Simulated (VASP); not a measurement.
# Ho2As (P6/mmm) in VASP: further runs

Ho2As is run at these levels: PBE; tasks: single point, relaxation of cell and atoms.

Program: VASP 6.6.1. These are calculated values, not measurements. Logs are shortened: lines on timing, memory, paths and dates and some standing lists are left out, and cuts for length are marked.

## 1. The cell of the first run

The structure is hexagonal, space group P6/mmm (No. 191). Conventional cell: a = 4.461 Å, b = 4.461 Å, c = 4.200 Å, α = 90.00°, β = 90.00°, γ = 120.00°. Within 3.4 Å of Ho (site symmetry -6m2) lie 3 Ho at 2.58 Å and 6 As at 3.32 Å. Within 4.5 Å of As (site symmetry 6/mmm) lie 12 Ho at 3.32 Å and 8 As at 4.20 to 4.46 Å.

The cell was generated, and may not be a known phase.

## 2. Single point, PBE

INCAR

```
SYSTEM = Ho2As
ALGO     = All            ! electronic algorithm
EDIFF    = 1E-6           ! SCF threshold, eV
ENCUT    = 690            ! plane-wave cutoff, eV
GGA      = PE             ! functional
GGA_COMPAT= .FALSE.      
ISEARCH  = 1            
ISIF     = 2              ! what is computed and relaxed
ISMEAR   = 0              ! smearing method
KPAR     = 4            
LASPH    = .TRUE.         ! aspherical terms in the spheres
LCHARG   = .FALSE.        ! write CHGCAR
LMAXMIX  = 6              ! l up to which the mixer works
LREAL    = .FALSE.        ! projectors in reciprocal space
LWAVE    = .FALSE.        ! write WAVECAR
NBANDS   = 30             ! bands
NELM     = 300            ! most SCF steps
PREC     = Accurate       ! precision mode
SIGMA    = 0.1            ! smearing width, eV
```

KPOINTS

```
k-points
0
G
  6 6 4
  0 0 0
```

POSCAR

```
Ho2As
1.0
    4.4612278600      0.0000000000      0.0000000000
   -2.2306139300      3.8635366500      0.0000000000
    0.0000000000      0.0000000000      4.2001107800
Ho As
2 1
Direct
    0.3333333300      0.6666666700      0.5000000000
    0.6666666700      0.3333333300      0.5000000000
    0.0000000000      0.0000000000      0.0000000000
```

Potentials or basis: VASP PAW PBE potentials, release 64 (Ho, As).

On the command line:

```bash
> cat potpaw_PBE.64/Ho/POTCAR potpaw_PBE.64/As/POTCAR > POTCAR
> mpirun -np 4 vasp_std > vasp.out
```

OUTCAR:

```text
SYSTEM = Ho2As
   EDIFF = 1E-6
   ENCUT = 690
   GGA = PE
   ISIF = 2
   ISMEAR = 0
   LASPH = .TRUE.
   LREAL = .FALSE.
   NELM = 300
   PREC = Accurate

 ion  position               nearest neighbor table
   1  0.333  0.667  0.500-   2 2.58   2 2.58   2 2.58   3 3.32   3 3.32   3 3.32   3 3.32   3 3.32
                             3 3.32
   2  0.667  0.333  0.500-   1 2.58   1 2.58   1 2.58   3 3.32   3 3.32   3 3.32   3 3.32   3 3.32
                             3 3.32
   3  0.000  0.000  0.000-   1 3.32   2 3.32   1 3.32   2 3.32   1 3.32   1 3.32   2 3.32   2 3.32
                             2 3.32   2 3.32   1 3.32   1 3.32

  LATTYP: Found a hexagonal cell.
 ALAT       =     4.4612278600
 C/A-ratio  =     0.9414696832

  Lattice vectors:

 A1 = (   4.4612278600,   0.0000000000,   0.0000000000)
 A2 = (  -2.2306139300,   3.8635366500,   0.0000000000)
 A3 = (   0.0000000000,   0.0000000000,   4.2001107800)

Analysis of symmetry for initial positions (statically):
=====================================================================
 Subroutine PRICEL returns:
 Original cell was already a primitive cell.

 Routine SETGRP: Setting up the symmetry group for a
 hexagonal supercell.

 Subroutine GETGRP returns: Found 24 space group operations
 (whereof 24 operations were pure point group operations)
 out of a pool of 24 trial point group operations.

The static configuration has the point symmetry D_6h.

Analysis of symmetry for dynamics (positions and initial velocities):
=====================================================================
 Subroutine PRICEL returns:
 Original cell was already a primitive cell.

 Routine SETGRP: Setting up the symmetry group for a
 hexagonal supercell.

 Subroutine GETGRP returns: Found 24 space group operations
 (whereof 24 operations were pure point group operations)
 out of a pool of 24 trial point group operations.

The dynamic configuration has the point symmetry D_6h.

 Subroutine INISYM returns: Found 24 space group operations
 (whereof 24 operations are pure point group operations),
 and found     1 'primitive' translations

----------------------------------------------------------------------------------------

                                     Primitive cell

  volume of cell :      72.3936

  direct lattice vectors                    reciprocal lattice vectors
     4.461227860  0.000000000  0.000000000     0.224153536  0.129415105  0.000000000
    -2.230613930  3.863536650  0.000000000     0.000000000  0.258830209  0.000000000
     0.000000000  0.000000000  4.200110780     0.000000000  0.000000000  0.238088958

  length of vectors
     4.461227860  4.461227852  4.200110780     0.258830209  0.258830209  0.238088958

  position of ions in fractional coordinates (direct lattice)
     0.333333330  0.666666670  0.500000000
     0.666666670  0.333333330  0.500000000
     0.000000000  0.000000000  0.000000000

  ion indices of the primitive-cell ions
   primitive index   ion index
                 1           1
                 2           2
                 3           3

----------------------------------------------------------------------------------------

 KPOINTS: k-points

Automatic generation of k-mesh.
 Grid dimensions read from file:
 generate k-points for:    6    6    4

 Generating k-lattice:

  Cartesian coordinates                     Fractional coordinates (reciprocal lattice)
     0.037358923  0.021569184  0.000000000     0.166666667 -0.000000000  0.000000000
     0.000000000  0.043138368  0.000000000     0.000000000  0.166666667  0.000000000
     0.000000000  0.000000000  0.059522240     0.000000000  0.000000000  0.250000000

  Length of vectors
     0.043138368  0.043138368  0.059522240

  Shift w.r.t. Gamma in fractional coordinates (k-lattice)
     0.000000000  0.000000000  0.000000000

 Subroutine IBZKPT returns following result:
 ===========================================

 Found     21 irreducible k-points:

 Following reciprocal coordinates:
            Coordinates               Weight
  0.000000  0.000000  0.000000      1.000000
  0.166667  0.000000  0.000000      6.000000
  0.333333  0.000000  0.000000      6.000000
  0.500000  0.000000  0.000000      3.000000
  0.166667  0.166667  0.000000      6.000000
  0.333333  0.166667  0.000000     12.000000
[... 13 lines left out ...]
  0.333333  0.166667  0.500000     12.000000
  0.333333  0.333333  0.500000      2.000000
   k-points           NKPTS =     21   k-points in BZ     NKDIM =     21   number of bands    NBANDS=     30
   number of dos      NEDOS =    301   number of ions     NIONS =      3
   total plane-waves  NPLWV =  57600
   dimension x,y,z NGX =    40 NGY =   40 NGZ =   36
   dimension x,y,z NGXF=    80 NGYF=   80 NGZF=   72
   ions per type =               2   1
   NGX,Y,Z   is equivalent  to a cutoff of  14.91, 14.91, 14.25 a.u.
   NGXF,Y,Z  is equivalent  to a cutoff of  29.81, 29.81, 28.50 a.u.
 SYSTEM =  Ho2As
   PREC   = accura    normal or accurate (medium, high low for compatibility)
   ISTART =      0    job   : 0-new  1-cont  2-samecut
   ICHARG =      2    charge: 1-file 2-atom 10-const
   ISPIN  =      1    spin polarized calculation?
   LNONCOLLINEAR =      F non collinear calculations
   LSORBIT =      F    spin-orbit coupling
   LASPH  =      T    aspherical Exc in radial PAW
   ENCUT  =  690.0 eV  50.71 Ry    7.12 a.u.   9.56  9.56  9.00*2*pi/ulx,y,z
   NELM   =    300;   NELMIN=  2; NELMDL= -5     # of ELM steps
   EDIFF  = 0.1E-05   stopping-criterion for ELM
   LREAL  =      F    real-space projection
[... 7 lines left out ...]
   TEBEG  =    0.0;   TEEND  =   0.0 temperature during run
   PSTRESS=    0.0 pullay stress
   NELECT =      47.0000    total number of electrons
   NUPDOWN=      -1.0000    fix difference up-down
   EMIN   =  10.00;   EMAX   =-10.00  energy-range for DOS
   EFERMI =   0.00;   METHOD = LEGACY
   ISMEAR =     0;   SIGMA  =   0.10  broadening in eV -4-tet -1-fermi 0-gaus
   EFERMI_NEDOS =   21; number of points for ismear=-14 and -15
   IALGO  =     58    algorithm
   IMIX   =      4    mixing-type and parameters
     AMIX     =   0.40;   BMIX     =  1.00
     AMIX_MAG =   1.60;   BMIX_MAG =  1.00
  volume/ion in A,a.u.               =      24.13       162.85
  Fermi-wavevector in a.u.,A,eV,Ry     =   1.417558  2.678795 27.340494  2.009470
  Thomas-Fermi vector in A             =   2.538775
   LORBIT       =      0    0 simple, 1 ext, 2 COOP (PROOUT), +10 PAW based schemes
   GGA     = PE    functional components
   LHFCALC =     F    Hartree Fock is set to
   AEXX    =    0.0000 exact exchange contribution
   IVDW    =     0    specifies the selected vdW correction
   LEPSILON=     F    determine dielectric tensor
   LRPA    =     F    only Hartree local field effects (RPA)
 non-spin polarized calculation
 Gauss-broadening in eV      SIGMA  =   0.10
  energy-cutoff  :      690.00
  volume of cell :       72.39
 maximum number of plane-waves:      3006
 NGX is ok and might be reduce to    40

 number of electron      47.0000014 magnetization

 Free energy of the ion-electron system (eV)
  ---------------------------------------------------
  ext. energy  EPLUGINS =         0.00000000
  ---------------------------------------------------
  free energy    TOTEN  =       -13.40308602 eV

  energy without entropy =      -13.17867066  energy(sigma->0) =      -13.29087834

 E-fermi :   3.8388     XC(G=0): -10.6414

 val. band max:        3.8392734711   @ k =   0.1667   0.1667   0.0000
 cond. band min:       3.8440507911   @ k =   0.1667   0.1667   0.2500
 fundamental gap:      0.0047773199
 Fermi energy:         3.8387807341

 k-point     1 :       0.0000    0.0000    0.0000
  band No.  band energies     occupation
      1     -43.3599      2.00000
      2     -42.4440      2.00000
      3     -19.9561      2.00000
      4     -19.9561      2.00000
      5     -18.5850      2.00000
      6     -17.5790      2.00000
[... 22 lines left out ...]
     29       5.9366      0.00000
     30       5.9366      0.00000

 k-point     2 :       0.1667    0.0000    0.0000
  band No.  band energies     occupation
      1     -43.3093      2.00000
      2     -42.5020      2.00000
      3     -20.0275      2.00000
      4     -19.8357      2.00000
      5     -18.5283      2.00000
      6     -17.6420      2.00000
[... 22 lines left out ...]
     29       5.5890      0.00000
     30       5.9479      0.00000

 k-point     3 :       0.3333    0.0000    0.0000
  band No.  band energies     occupation
      1     -43.1770      2.00000
      2     -42.6490      2.00000
      3     -20.1570      2.00000
      4     -19.5583      2.00000
      5     -18.3807      2.00000
      6     -17.8023      2.00000
[... 22 lines left out ...]
     29       4.9964      0.00000
     30       5.7329      0.00000

 k-point     4 :       0.5000    0.0000    0.0000
  band No.  band energies     occupation
      1     -43.0689      2.00000
      2     -42.7644      2.00000
      3     -20.2164      2.00000
      4     -19.3892      2.00000
      5     -18.2606      2.00000
      6     -17.9288      2.00000
[... 22 lines left out ...]
     29       5.4233      0.00000
     30       5.7370      0.00000

 k-point     5 :       0.1667    0.1667    0.0000
  band No.  band energies     occupation
      1     -43.2161      2.00000
      2     -42.6063      2.00000
      3     -20.1581      2.00000
      4     -19.5828      2.00000
      5     -18.4243      2.00000
      6     -17.7556      2.00000
[... 22 lines left out ...]
     29       5.4183      0.00000
     30       5.7690      0.00000
[... 427 lines left out ...]
     29       5.3595      0.00000
     30       5.4954      0.00000

 k-point    19 :       0.1667    0.1667    0.5000
  band No.  band energies     occupation
      1     -43.2142      2.00000
      2     -42.6048      2.00000
      3     -20.1472      2.00000
      4     -19.5735      2.00000
      5     -18.5230      2.00000
      6     -17.8143      2.00000
[... 22 lines left out ...]
     29       5.8245      0.00000
     30       7.1045      0.00000

 k-point    20 :       0.3333    0.1667    0.5000
  band No.  band energies     occupation
      1     -43.0672      2.00000
      2     -42.7628      2.00000
      3     -20.2740      2.00000
      4     -19.1987      2.00000
      5     -18.3475      2.00000
      6     -17.9958      2.00000
[... 22 lines left out ...]
     29       5.9029      0.00000
     30       6.3282      0.00000

 k-point    21 :       0.3333    0.3333    0.5000
  band No.  band energies     occupation
      1     -42.9168      2.00000
      2     -42.9168      2.00000
      3     -20.3569      2.00000
      4     -18.5996      2.00000
      5     -18.5996      2.00000
      6     -18.1725      2.00000
[... 22 lines left out ...]
     29       6.0026      0.00000
     30       6.0432      0.00000

------------------------ aborting loop because EDIFF is reached ----------------------------------------

  FORCE on cell =-STRESS in cart. coord.  units (eV):
  Direction    XX          YY          ZZ          XY          YZ          ZX
  --------------------------------------------------------------------------------------
  -------------------------------------------------------------------------------------
  Total        0.6815553      0.6815553     -6.8827354      0.0000000      0.0000000      0.0000000
  in kB       15.0838254     15.0838253   -152.3250991      0.0000000      0.0000000      0.0000000
  external PRESSURE =     -40.7191495 kB  Pullay stress =       0.0000000 kB

 VOLUME and BASIS-vectors are now :
 -----------------------------------------------------------------------------
  energy-cutoff  :      690.00
  volume of cell :       72.39
      direct lattice vectors                 reciprocal lattice vectors
     4.461227860  0.000000000  0.000000000     0.224153536  0.129415105  0.000000000
    -2.230613930  3.863536650  0.000000000     0.000000000  0.258830209  0.000000000
     0.000000000  0.000000000  4.200110780     0.000000000  0.000000000  0.238088958

 POSITION                                       TOTAL-FORCE (eV/Angst)
 -----------------------------------------------------------------------------------
     -0.00000      2.57569      2.10006        -0.000000      0.000000      0.000000
      2.23061      1.28785      2.10006         0.000000     -0.000000     -0.000000
      0.00000      0.00000      0.00000         0.000000      0.000000      0.000000
 -----------------------------------------------------------------------------------
    total drift:                                0.000000     -0.000000      0.000000

  FREE ENERGIE OF THE ION-ELECTRON SYSTEM (eV)
  ---------------------------------------------------
  free  energy   TOTEN  =       -13.4030860156 eV

  energy  without entropy=      -13.1786687048  energy(sigma->0) =      -13.29087736
```

It took 1.9 min on 4 MPI ranks of Intel Xeon 6975P-C (Granite Rapids), shared host; peak memory 0.31 GiB.

Results:

- Free energy: -13.4031 eV
- Pressure: -4.1 GPa
- Band gap on the k mesh: zero (an odd number of electrons rules out a gap without spin polarisation)

Caveat: the k points lie up to 0.37 Å⁻¹ apart, too coarse for converged energies and pressures of a metal; spin-orbit coupling is left out, which moves the levels of the heavy elements; semilocal functionals describe open f shells poorly, which spoils levels, moments and volumes. Spin polarisation is off, so any magnetic state and its effect on volume and gap are missing.

## 3. Relaxation of cell and atoms, PBE

This run uses another cell than the first one, of 23.79 Å³/atom.

INCAR

```
  PREC = Accurate
  ENCUT = 690
  EDIFF = 1E-7
  ISMEAR = 0
  SIGMA = 0.1
  LREAL = F
  LASPH = T
  NELM = 300
  ALGO = All
  ISIF = 3
  LWAVE = F
  LCHARG = F
  GGA = PE
  IBRION = 2
  NSW = 90
  EDIFFG = -0.04
  GGA_COMPAT = F
  NELMIN = 4
  LMAXMIX = 6
  ISEARCH = 1
  KPAR = 4
```

KPOINTS

```
regular mesh
0
Gamma
  6 6 6
```

POSCAR

```
Ho2As
1.0
    5.1441025630      0.0000000000      0.0000000000
   -2.5720512815      4.4549234992      0.0000000000
    0.0000000000      0.0000000000      3.1149460142
Ho As
2 1
Direct
    0.3333333333      0.6666666667      0.5000000000
    0.6666666667      0.3333333333      0.5000000000
    0.0000000000      0.0000000000      0.0000000000
```

Potentials or basis: VASP PAW PBE potentials, release 64 (Ho, As).

On the command line:

```bash
> cat potpaw_PBE.64/Ho/POTCAR potpaw_PBE.64/As/POTCAR > POTCAR
> mpirun -np 4 vasp_std > vasp.out
```

Run time: 33 min. Hardware: 4 MPI ranks of AMD EPYC 7R43 (Zen 3), shared host; peak memory 0.35 GiB.

The run converged. Its results:

| Quantity | Value |
| --- | --- |
| Free energy | -14.1317 eV |
| Relaxed volume | 21.33 Å³/atom |
| Relaxed cell | a = 4.632 Å, b = 4.632 Å, c = 3.444 Å, α = 90.00°, β = 90.00°, γ = 120.00° |
| Space group after relaxing (to 0.1 Å) | P6/mmm (No. 191) |
| Energy gained by relaxing | 123.3 meV/atom |
| Ionic steps | 7 |
| Pressure after relaxing | -0.2 GPa |
| Band gap on the k mesh | zero (an odd number of electrons rules out a gap without spin polarisation) |

Stress tensor (GPa, compression positive):
```
-0.13  0.00  0.00
 0.00 -0.13  0.00
 0.00  0.00 -0.24
```

Step by step:
```csv
step,energy change (eV),largest force (eV/Å),pressure (GPa),volume (Å³)
1,0.0000,0.0000,-3.58,71.38
2,-0.2535,0.0000,-1.43,65.92
3,-0.3210,0.0000,0.91,62.59
4,-0.3245,0.0000,1.91,61.51
5,-0.3564,0.0000,0.33,63.27
6,-0.3650,0.0000,-0.75,64.64
7,-0.3699,0.0000,-0.16,63.98
```

Final structure:
```xyz
3
Lattice="4.6318 0.0000 0.0000 -2.3159 4.0112 0.0000 0.0000 0.0000 3.4438" Properties=species:S:1:pos:R:3 pbc="T T T"
Ho    0.0000    2.6742    1.7219
Ho    2.3159    1.3371    1.7219
As    0.0000    0.0000    0.0000
```

Levels at points of the mesh, in eV from the Fermi level:
```csv
k point,band 21,band 22,band 23,band 24,band 25,band 26
"(0.00, 0.00, 0.00)",-0.18,-0.09,-0.09,0.08,0.09,0.11
"(0.50, 0.00, 0.00)",-0.17,-0.03,-0.02,0.00,0.03,0.04
"(0.00, 0.00, 0.50)",-0.05,-0.05,0.08,0.11,0.27,0.27
"(0.50, 0.00, 0.50)",-0.10,-0.09,-0.08,-0.02,0.01,0.06
```

Caveat: spin-orbit coupling is left out, which moves the levels of the heavy elements; semilocal functionals describe open f shells poorly, which spoils levels, moments and volumes. Spin polarisation is off, so any magnetic state and its effect on volume and gap are missing.
